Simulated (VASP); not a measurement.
The system is HoTeI.

```
CELL_PARAMETERS angstrom
5.55744 0.00000 0.00000
-2.77872 4.81289 0.00000
0.00000 0.00000 3.49340
ATOMIC_POSITIONS crystal
Ho 0.66667 0.33333 0.00000
Te 0.00000 0.00000 0.50000
I 0.33333 0.66667 0.50000
```

The cell was generated, and may not be a known phase.

- Program: VASP 6.6.1
- Task: relaxation of cell and atoms
- Functional: PBE
- Potentials or basis: VASP PAW PBE potentials, release 64 (Ho_3, Te, I), 4f in core
- Cutoff: 500 eV
- k mesh: 12 × 12 × 14
- Occupations: gaussian, width 0.1 eV
- Spin: no spin polarisation

At the start: pressure -0.1 GPa; volume 31.15 Å³/atom.

Where does the relaxation end?

Over 5 steps the energy falls by 3.6 meV/atom; space group P-6m2 (No. 187, to 0.1 Å) before and after.

The path:
| step | energy change (eV) | largest force (eV/Å) | pressure (GPa) | volume (Å³) |
| --- | --- | --- | --- | --- |
| 1 | 0.0000 | 0.0000 | -0.06 | 93.44 |
| 2 | -0.0109 | 0.0000 | 0.04 | 93.28 |
| 3 | -0.0109 | 0.0000 | 0.05 | 93.27 |
| 4 | -0.0109 | 0.0000 | 0.05 | 93.26 |
| 5 | -0.0109 | 0.0000 | -0.01 | 93.40 |

Final structure:
```
Ho Te I
1.0
     5.59856    0.00000    0.00000
    -2.79928    4.84849    0.00000
     0.00000    0.00000    3.44089
Ho Te I
1 1 1
Direct
  0.66667 0.33333 0.00000
  0.00000 0.00000 0.50000
  0.33333 0.66667 0.50000
```

Caveat: the run has no spin polarisation.

Cost: the PBE cell relaxation behind this (3 atoms in its input) took 4.5 min on one MPI rank of AMD EPYC 9R45 (Zen 5). The command was `mpirun -np 1 vasp_std > vasp.out`. The host was shared, so the time is rough.
